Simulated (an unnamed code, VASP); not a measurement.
MgF2: VASP beside the unnamed code

```
Mg F
1.0
     0.00000    2.13125    2.13125
     2.13125    0.00000    2.13125
     2.13125    2.13125    0.00000
Mg F
1 2
Direct
  0.00000 0.00000 0.00000
  0.25000 0.25000 0.25000
  0.75000 0.75000 0.75000
```

Change from the starting cell: volume scaled by 0.62, LAPW.

Alike in both runs: task single point; functional PBE; k mesh 11 × 11 × 11; occupations fermi-dirac, width 0.08 eV; no spin polarisation.

|  | VASP | unnamed code |
| --- | --- | --- |
| version | VASP 6.6.1 | unnamed code |
| potentials or method | VASP PAW PBE potentials, release 64 (Mg, F), cutoff 600 eV | all-electron LAPW, scalar-relativistic |

The unnamed code gave:

| Quantity | Value |
| --- | --- |
| gap on the k mesh at the Fermi level (eV) | 10.13 |
| pressure (GPa) | 139.1 |

Estimate VASP's values.

gap on the k mesh at the Fermi level (eV): 10.11; pressure (GPa): 138.3.

Both programs put the cell under a high pressure, so it lies far from rest at this level. The unnamed code ran all-electron here, and VASP with PAW potentials.

Noted on VASP's run: the cell as given lies far from equilibrium.

Run times:

- unnamed code: 10 s of wall time on 1 thread of an Intel Xeon Platinum 8488C (Sapphire Rapids), started by `dft run input.yaml --threads 1 --pin off --max-ram 3072MiB --backend cpu --events-out ev --progress --plain --runs-dir out`.

Each time is that of a single run on a shared host, so it is rough. A time includes anything else that the run computed. The unnamed code was a development build. These times show the scale of the cost.
